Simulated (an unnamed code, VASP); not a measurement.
## Two plane-wave programs on BaAuS2

The input POSCAR:

```
BaAuS2
1.0
    4.7705010000      0.0000000000      0.0000000000
    0.0000000000      9.3290950000      0.0000000000
    0.0361600000      0.0000000000      4.7741650000
Ba Au S
2 2 4
Direct
    0.7500000000      0.1976000000      0.2500000000
    0.2500000000      0.8024000000      0.7500000000
    0.7500000000      0.5938000000      0.2500000000
    0.2500000000      0.4062000000      0.7500000000
    0.7500000000      0.8490000000      0.2500000000
    0.2500000000      0.1510000000      0.7500000000
    0.2500000000      0.5000000000      0.2500000000
    0.7500000000      0.5000000000      0.7500000000
```

Contents of INCAR.step1:

```
SYSTEM = BaAuS2
PREC = Accurate ; ENCUT = 520
ISMEAR = -1 ; SIGMA = 0.1
LREAL = .FALSE. ; LASPH = .TRUE.
NELM = 80 ; NBANDS = 43
GGA = PE ; ALGO = Normal
EDIFF = 1E-4 ; LWAVE = .TRUE.
LCHARG = .FALSE.
```

The input INCAR.step2:

```
SYSTEM = BaAuS2
PREC = Accurate ; ENCUT = 520
EDIFF = 1E-7 ; ISMEAR = -1
SIGMA = 0.1 ; LREAL = .FALSE.
LASPH = .TRUE. ; NELM = 80
ALGO = Normal ; ISIF = 2
LWAVE = .FALSE. ; LCHARG = .FALSE.
METAGGA = R2SCAN ; LMIXTAU = .TRUE.
NBANDS = 43 ; ISTART = 1
```

Contents of KPOINTS:

```
regular mesh
0
G
  4 2 4
  0 0 0
```

Input for the unnamed code:

```yaml
crystal:
  lattice:
    - [4.770501, 0.0, 0.0]
    - [0.0, 9.329095, 0.0]
    - [0.03616, 0.0, 4.774165]
  atoms:
    - { symbol: Ba, position: [0.75, 0.1976, 0.25] }
    - { symbol: Ba, position: [0.25, 0.8024, 0.75] }
    - { symbol: Au, position: [0.75, 0.5938, 0.25] }
    - { symbol: Au, position: [0.25, 0.4062, 0.75] }
    - { symbol: S, position: [0.75, 0.849, 0.25] }
    - { symbol: S, position: [0.25, 0.151, 0.75] }
    - { symbol: S, position: [0.25, 0.5, 0.25] }
    - { symbol: S, position: [0.75, 0.5, 0.75] }
  symmetry: { tolerance: 0.0003 }
kpoints:
  mp_grid: { grid: [4, 2, 4], shift: [0, 0, 0] }
magnetization:
  spin_polarized: false
scf:
  occupations: { method: fermi_dirac }
hamiltonian:
  pseudopotentials: { kind: paw }
  xc: r2scan
basis:
  ecutwfc: 500
output:
  forces: true
  stress: true
  eigenvalues: true
```

Alike in both runs: task single point; functional r2SCAN; k mesh 4 × 2 × 4; no spin polarisation.

```csv
,VASP,unnamed code
version,VASP 6.6.1,unnamed code
potentials or method,"VASP PAW PBE potentials, release 64 (Ba_sv, Au, S), cutoff 520 eV",PAW plane waves
occupations,"fermi-dirac, width 0.1 eV",fermi-dirac
valence electrons in the cell,66,82
```

```tsv
	VASP	unnamed code	unnamed code less VASP
gap on the k mesh at the Fermi level (eV)	none	none	-
pressure (GPa)	-0.6	-0.8	-0.24
traceless stress, the component that is largest in VASP (GPa)	2.70	2.70	+0.001
rms of the force components (eV/Å)	0.441	0.456	+0.0142
```

VASP's potentials were made for PBE, not for r2SCAN. Atom by atom the forces differ by 0.014 eV/Å (rms over components). A gap of «none» marks a metal or a gap that the smearing closes. VASP's potentials hold 66 valence electrons a cell and the unnamed code's 82, so a difference there can come from the potentials and not from the codes.

Neither program's run includes spin-orbit coupling.

Time and hardware:

|  | unnamed code | VASP |
| --- | --- | --- |
| wall time | 33 s | not given |
| run on | 1 thread | 1 core |
| processor | Arm Neoverse V1 | Intel Xeon Platinum 8259CL (Skylake/Cascade Lake) |
| launch command | `dft run input.yaml --threads 1 --pin off --max-ram 2560MiB --backend cpu --events-out ev --progress --plain --runs-dir out` | `mpirun -np 1 vasp_std > vasp.out` |

Each run was timed once on a shared host, so it is rough. A run may also have computed things that aren't shown. The unnamed code was a development build. These times show the scale of the cost.
